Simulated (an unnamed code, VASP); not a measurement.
# Two plane-wave programs on Ti16SiN14

The input INCAR:

```
SYSTEM = Ti16SiN14
PREC = Accurate
ENCUT = 520
EDIFF = 1E-6
ISMEAR = 1
SIGMA = 0.1
LREAL = Auto
LASPH = .True.
NELM = 120
ALGO = Normal
ISIF = 2
LWAVE = .False.
LCHARG = .False.
GGA = PE
NBANDS = 154
GGA_COMPAT = .False.
```

KPOINTS

```
Automatic mesh
0
Gamma
  2 2 2
  0 0 0
```

File POSCAR:

```
Ti16SiN14
1.0
   -4.2465873400      4.2465873400      4.2465873400
    4.2465873400     -4.2465873400      4.2465873400
    4.2465873400      4.2465873400     -4.2465873400
Ti N Si
16 14 1
Direct
    0.0244059800     -0.0032020700     -0.0003202900
   -0.0205547300      0.2532075600      0.7483965200
    0.0235485600      0.5239280900      0.5260983600
   -0.0199962700      0.7324209700      0.2268189200
    0.2532514200      0.0033227400      0.7495617500
    0.2451780600      0.2405969500      0.5064858700
    0.3278904700      0.5207136900      0.3084370800
    0.2456218600      0.7417389600      0.0030956300
    0.4813551700     -0.0119608000      0.4858105400
    0.5147660500      0.2459158000      0.2464415000
    0.4809955300      0.4963469300     -0.0057980700
    0.5156618100      0.7693811100      0.7693645700
    0.7506533600     -0.0097140100      0.2613686800
    0.7134441100      0.2492859900     -0.0334240000
    0.7413461500      0.4977953400      0.7437788400
    0.7648657100      0.7596435100      0.5054813800
    0.0007598700     -0.0021587700      0.5025708200
    0.0030275700      0.4973852700      0.0055443900
   -0.0196488200      0.7415107800      0.7388107700
    0.2479768700     -0.0051184500      0.2465145300
    0.2554609100      0.2529338400      0.0046257800
    0.2478076900      0.5013615000      0.7532457100
    0.2555728300      0.7510337400      0.5026546800
    0.5046901100      0.0043516900      0.0007758200
    0.4926426700      0.2526322600      0.7394201300
    0.4973987500      0.7510405700      0.2463078400
    0.7447422500      0.0015638600      0.7443753100
    0.7432512800      0.2496253700      0.4996234400
    0.7446998800      0.5006593800      0.2434955300
    0.7432540700      0.7437454000     -0.0061940300
   -0.0016327600      0.2622338300      0.2350833200
```

Input for the unnamed code:

```yaml
crystal:
  lattice:
    - [-4.24658734, 4.24658734, 4.24658734]
    - [4.24658734, -4.24658734, 4.24658734]
    - [4.24658734, 4.24658734, -4.24658734]
  atoms:
    - { symbol: Ti, position: [0.02440598, -0.00320207, -0.00032029] }
    - { symbol: Ti, position: [-0.02055473, 0.25320756, 0.74839652] }
    - { symbol: Ti, position: [0.02354856, 0.52392809, 0.52609836] }
    - { symbol: Ti, position: [-0.01999627, 0.73242097, 0.22681892] }
    - { symbol: Ti, position: [0.25325142, 0.00332274, 0.74956175] }
    - { symbol: Ti, position: [0.24517806, 0.24059695, 0.50648587] }
    - { symbol: Ti, position: [0.32789047, 0.52071369, 0.30843708] }
    - { symbol: Ti, position: [0.24562186, 0.74173896, 0.00309563] }
    - { symbol: Ti, position: [0.48135517, -0.0119608, 0.48581054] }
    - { symbol: Ti, position: [0.51476605, 0.2459158, 0.2464415] }
    - { symbol: Ti, position: [0.48099553, 0.49634693, -0.00579807] }
    - { symbol: Ti, position: [0.51566181, 0.76938111, 0.76936457] }
    - { symbol: Ti, position: [0.75065336, -0.00971401, 0.26136868] }
    - { symbol: Ti, position: [0.71344411, 0.24928599, -0.033424] }
    - { symbol: Ti, position: [0.74134615, 0.49779534, 0.74377884] }
    - { symbol: Ti, position: [0.76486571, 0.75964351, 0.50548138] }
    - { symbol: "N", position: [0.00075987, -0.00215877, 0.50257082] }
    - { symbol: Si, position: [-0.00163276, 0.26223383, 0.23508332] }
    - { symbol: "N", position: [0.00302757, 0.49738527, 0.00554439] }
    - { symbol: "N", position: [-0.01964882, 0.74151078, 0.73881077] }
    - { symbol: "N", position: [0.24797687, -0.00511845, 0.24651453] }
    - { symbol: "N", position: [0.25546091, 0.25293384, 0.00462578] }
    - { symbol: "N", position: [0.24780769, 0.5013615, 0.75324571] }
    - { symbol: "N", position: [0.25557283, 0.75103374, 0.50265468] }
    - { symbol: "N", position: [0.50469011, 0.00435169, 0.00077582] }
    - { symbol: "N", position: [0.49264267, 0.25263226, 0.73942013] }
    - { symbol: "N", position: [0.49739875, 0.75104057, 0.24630784] }
    - { symbol: "N", position: [0.74474225, 0.00156386, 0.74437531] }
    - { symbol: "N", position: [0.74325128, 0.24962537, 0.49962344] }
    - { symbol: "N", position: [0.74469988, 0.50065938, 0.24349553] }
    - { symbol: "N", position: [0.74325407, 0.7437454, -0.00619403] }
basis:
  ecutwfc: 420
  xc_grid: 2
hamiltonian:
  xc: pbe
  pseudopotentials: { kind: paw, paw: { folder: soft_1 } }
kpoints:
  mp_grid: { grid: [2, 2, 2] }
scf:
  occupations: { method: methfessel_paxton, width: 0.1 }
  max_iter: 190
output:
  forces: true
  eigenvalues: true
checkpoint:
  write: "../q0.start.mesh.run"
  compress: false
  write_wavefunctions: false
  write_every: 100000
```

Alike in both runs: task single point; functional PBE; k mesh 2 × 2 × 2; occupations methfessel-paxton of order 1, width 0.1 eV; no spin polarisation.

|  | VASP | unnamed code |
| --- | --- | --- |
| version | VASP 6.6.1 | unnamed code |
| potentials or method | VASP PAW PBE potentials, release 64 (Ti_sv, N, Si) | plane-wave PAW DFT |
| plane-wave cutoff (eV) | 520 | 420 |
| valence electrons in the cell | 266 | 266 |

|  | VASP | unnamed code | unnamed code less VASP |
| --- | --- | --- | --- |
| rms of the force components (eV/Å) | 0.395 | 0.393 | -0.0016 |

The functional is the same, so the differences come from potentials, cutoffs and numerics.

The k mesh is coarse, so the values compare programs but aren't converged.

Run times:

- unnamed code: 2.3 s of wall time on 8 threads of an Intel Xeon 6975P-C (Granite Rapids), started by `dft run input.yaml --threads 8 --pin off --max-ram 18841MiB --backend cpu --events-out ev --progress --plain --runs-dir out`.

Each time is that of a single run on a shared host, so it is rough. A time includes anything else that the run computed. The unnamed code was a development build.
